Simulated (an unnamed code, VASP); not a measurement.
## Two plane-wave programs on GdN

Contents of INCAR:

```
SYSTEM = GdN
ALGO = Normal
EDIFF = 1E-6
ENCUT = 520
GGA = PE
GGA_COMPAT = .FALSE.
ISIF = 2
ISMEAR = 0
LASPH = .TRUE.
LCHARG = .FALSE.
LDAU = .TRUE.
LDAUJ = 0 0
LDAUL = 3 -1
LDAUPRINT = 1
LDAUTYPE = 2
LDAUU = 5 0
LMAXMIX = 6
LORBIT = 11
LORBMOM = .TRUE.
LREAL = .FALSE.
LSORBIT = .TRUE.
LWAVE = .FALSE.
MAGMOM = 0 0 7 0 0 7 0 0 0 0 0 0
NBANDS = 60
NELM = 200
NELMDL = -8
PREC = Accurate
SIGMA = 0.01
```

KPOINTS

```
k-points
0
G
  1 1 1
  0 0 0
```

POSCAR

```
GdN
1.0
   11.7700000000      0.0000000000      0.0000000000
    0.0000000000      9.0000000000      0.0000000000
    0.0000000000      0.0000000000     12.0800000000
Gd N
2 2
Direct
    0.5001503800      0.5000000000      0.6276639100
    0.5001503800      0.5000000000      0.3725165600
    0.6179728100      0.5000000000      0.5000902300
    0.3823279500      0.5000000000      0.5000902300
```

Input for the unnamed code:

```yaml
crystal:
  lattice:
    - [11.77, 0.0, 0.0]
    - [0.0, 9.0, 0.0]
    - [0.0, 0.0, 12.08]
  atoms:
    - { symbol: Gd, position: [0.50015038, 0.5, 0.62766391], spin: 7.0, spin_axis: [0.0, 0.0, 1.0] }
    - { symbol: Gd, position: [0.50015038, 0.5, 0.37251656], spin: 7.0, spin_axis: [0.0, 0.0, 1.0] }
    - { symbol: "N", position: [0.61797281, 0.5, 0.50009023] }
    - { symbol: "N", position: [0.38232795, 0.5, 0.50009023] }
basis:
  ecutwfc: 420
  ecutrho_ratio: 4
kpoints:
  mp_grid: { grid: [1, 1, 1] }
hamiltonian:
  xc: pbe
  hubbard: { sites: [{ species: Gd, l: f, u_eff: 5.0 }] }
scf:
  occupations: { method: gaussian, width: 0.01 }
output:
  forces: true
  eigenvalues: true
  populations: true
  hubbard: { sites: [{ species: Gd, l: f }] }
magnetization:
  noncollinear: true
  spin_orbit: true
```

Alike in both runs: task single point; functional PBE; k mesh 1 × 1 × 1; occupations gaussian, width 0.01 eV; non-collinear spin, spin-orbit coupling; Hubbard terms Gd f U = 5.0 eV.

|  | VASP | unnamed code |
| --- | --- | --- |
| version | VASP 6.6.1 | unnamed code |
| potentials or method | VASP PAW PBE potentials, release 64 (Gd, N) | plane waves, PAW |
| plane-wave cutoff (eV) | 520 | 420 |
| valence electrons in the cell | 46 | 46 |

VASP gave:

* rms of the force components (eV/Å): 0.381
* net moment per atom (μB): 3.48

**Question.** What did the unnamed code give for the same quantities?

**Answer.** rms of the force components (eV/Å): 0.464; net moment per atom (μB): 3.48.

The programs project onto different local orbitals, so the same U acts differently, and such runs can settle in different states. Atom by atom the forces differ by 0.084 eV/Å (rms over components).

Run times:

|  | unnamed code | VASP |
| --- | --- | --- |
| wall time | 78 s | not given |
| run on | 2 threads | 1 core |
| processor | Intel Xeon 6975P-C (Granite Rapids) | Intel Xeon Platinum 8259CL (Skylake/Cascade Lake) |
| launch command | `dft run input.yaml --threads 2 --pin off --max-ram 5120MiB --backend cpu --events-out ev --progress --plain --runs-dir out` | `mpirun -np 1 vasp_ncl > vasp.out` |

Each run was timed once on a host shared with other jobs, which can slow it. A time includes anything else that the run computed. The unnamed code was a development build.
